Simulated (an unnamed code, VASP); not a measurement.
One calculation of AlGa3Sb4, two programs

INCAR

```
PREC = Accurate
ENCUT = 500
EDIFF = 1E-7
ISMEAR = 0
SIGMA = 0.1
LREAL = False
LASPH = True
NELM = 120
ALGO = Normal
ISIF = 3
LWAVE = False
LCHARG = False
GGA = PE
IBRION = 2
NSW = 100
EDIFFG = -0.05
GGA_COMPAT = False
NELMIN = 4
```

KPOINTS

```
regular mesh
0
Gamma
  4 4 4
```

The input POSCAR:

```
AlGa3Sb4
1.0
    5.7337330051      0.0000000000      0.0000000000
    0.0000000000      5.7337330051      0.0000000000
    0.0000000000      0.0000000000      5.7337330051
Al Ga Sb
1 3 4
Direct
    0.0000000000      0.0000000000      0.0000000000
    0.5000000000      0.5000000000      0.0000000000
    0.5000000000      0.0000000000      0.5000000000
    0.0000000000      0.5000000000      0.5000000000
    0.7557144200      0.7557144200      0.2442855800
    0.7557144200      0.2442855800      0.7557144200
    0.2442855800      0.7557144200      0.7557144200
    0.2442855800      0.2442855800      0.2442855800
```

Input for the unnamed code:

```yaml
crystal:
  lattice:
    - [5.7337330051, 0.0, 0.0]
    - [0.0, 5.7337330051, 0.0]
    - [0.0, 0.0, 5.7337330051]
  atoms:
    - { symbol: Al, position: [0.0, 0.0, 0.0] }
    - { symbol: Ga, position: [0.5, 0.5, 0.0] }
    - { symbol: Ga, position: [0.5, 0.0, 0.5] }
    - { symbol: Ga, position: [0.0, 0.5, 0.5] }
    - { symbol: Sb, position: [0.75571442, 0.75571442, 0.24428558] }
    - { symbol: Sb, position: [0.75571442, 0.24428558, 0.75571442] }
    - { symbol: Sb, position: [0.24428558, 0.75571442, 0.75571442] }
    - { symbol: Sb, position: [0.24428558, 0.24428558, 0.24428558] }
basis:
  ecutwfc: 420
kpoints:
  mp_grid: { grid: [4, 4, 4] }
hamiltonian:
  xc: pbe
scf:
  occupations: { method: gaussian, width: 0.1 }
output:
  forces: true
  stress: true
  eigenvalues: true
relax:
  adjacent_minimum: "off"
  f_tol: 0.05
  max_steps: 80
  cell: { stress_tol: 0.5 }
```

Alike in both runs: task relaxation of cell and atoms; functional PBE; k mesh 4 × 4 × 4; occupations gaussian, width 0.1 eV; no spin polarisation.

|  | VASP | unnamed code |
| --- | --- | --- |
| version | VASP 6.6.1 | unnamed code |
| potentials or method | VASP PAW PBE potentials, release 64 (Al, Ga_d, Sb_d_GW) | scalar-relativistic, plane waves, PAW |
| plane-wave cutoff (eV) | 500 | 420 |
| valence electrons in the cell | 102 | 102 |

The unnamed code gave:

- gap on the k mesh at the Fermi level, each at its own relaxed structure (eV): 0.11
- relaxed volume (Å³/atom): 29.78
- relaxed length of the cell vector where the two differ most in proportion (Å): 6.199

Which values does VASP return?

gap on the k mesh at the Fermi level, each at its own relaxed structure (eV): 0.04; relaxed volume (Å³/atom): 30.08; relaxed length of the cell vector where the two differ most in proportion (Å): 6.220.

Spin-orbit coupling is off throughout. Noted on VASP's run: the volume moved by over 15 %.

Time and hardware:

|  | unnamed code | VASP |
| --- | --- | --- |
| wall time | 13 s | not given |
| run on | 4 threads | 1 core |
| processor | virtual AMD Turin (Zen 5) | Intel Xeon Platinum 8259CL (Skylake/Cascade Lake) |
| launch command | `dft run input.yaml --threads 4 --pin off --max-ram 12288MiB --backend cpu --events-out ev --progress --plain --runs-dir out` | `mpirun -np 1 vasp_std > vasp.out` |

Each time is that of a single run on a host shared with other jobs, which can slow it. The unnamed code's time covers its whole relaxation, of 5 steps. The unnamed code was a development build. These times show the scale of the cost.
